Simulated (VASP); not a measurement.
## CsCuS2: single point with PBE

The system is CsCuS2.

```
Cu Cs S
1.0
     3.65610    5.90906    0.00000
     3.65610   -5.90906    0.00000
     2.08875    0.00000   -5.11834
Cu Cs S
2 2 4
Cartesian
  1.5666 0.0000 -3.8388
  0.5222 0.0000 -1.2796
  5.2227 -1.7254 -3.8388
  4.1783 1.7254 -1.2796
  3.3245 1.3000 -4.7601
  7.1208 1.3000 -2.9175
  6.0764 -1.3000 -0.3583
  2.2802 -1.3000 -2.2009
```

```
Program                : VASP 6.6.1
Task                   : single point
Functional             : PBE
Potentials or basis    : VASP PAW PBE potentials, release 64 (Cu, Cs_sv, S)
Cutoff                 : 520 eV
k mesh                 : 5 × 5 × 6
Occupations            : gaussian, width 0.051 eV
Spin                   : no spin polarisation
Dipole correction      : no
Further INCAR settings : ALGO = Normal; EDIFF = 1e-07; NBANDS = 42
```

```
Pressure               : 0.1 GPa
Largest force          : 0.735 eV/Å
Band gap on the k mesh : zero (bands 32 and 33 overlap by 0.44 eV)
```

Forces on the atoms (eV/Å):
```
Cu   0.000  0.371  0.000
Cu   0.000 -0.371  0.000
Cs   0.000  0.082  0.000
Cs   0.000 -0.082  0.000
S   -0.562 -0.341  0.329
S    0.562 -0.341 -0.329
S    0.562  0.341 -0.329
S   -0.562  0.341  0.329
```

Stress tensor (GPa, compression positive):
```
-0.56  0.00  0.43
 0.00 -0.90  0.00
 0.43  0.00  1.79
```

Levels at points of the mesh, in eV from the Fermi level:
| k point | band 29 | band 30 | band 31 | band 32 | band 33 | band 34 | band 35 | band 36 |
| --- | --- | --- | --- | --- | --- | --- | --- | --- |
| (0.00, 0.00, 0.00) | -1.21 | -0.58 | -0.48 | 0.35 | 0.42 | 0.63 | 3.82 | 4.47 |
| (0.00, 0.00, 0.50) | -0.39 | -0.39 | -0.19 | -0.19 | 0.21 | 0.21 | 4.97 | 4.97 |

Wall time 8.4 min on 1 thread of AMD EPYC 9R45 96-Core Processor (Zen 5), on a shared host, peak memory 0.56 GiB.

Caveat: spin-orbit coupling is left out, which moves the levels of the heavy elements. With open d or f shells a metallic result of PBE can be an artefact of self-interaction; +U or a hybrid may open a gap.
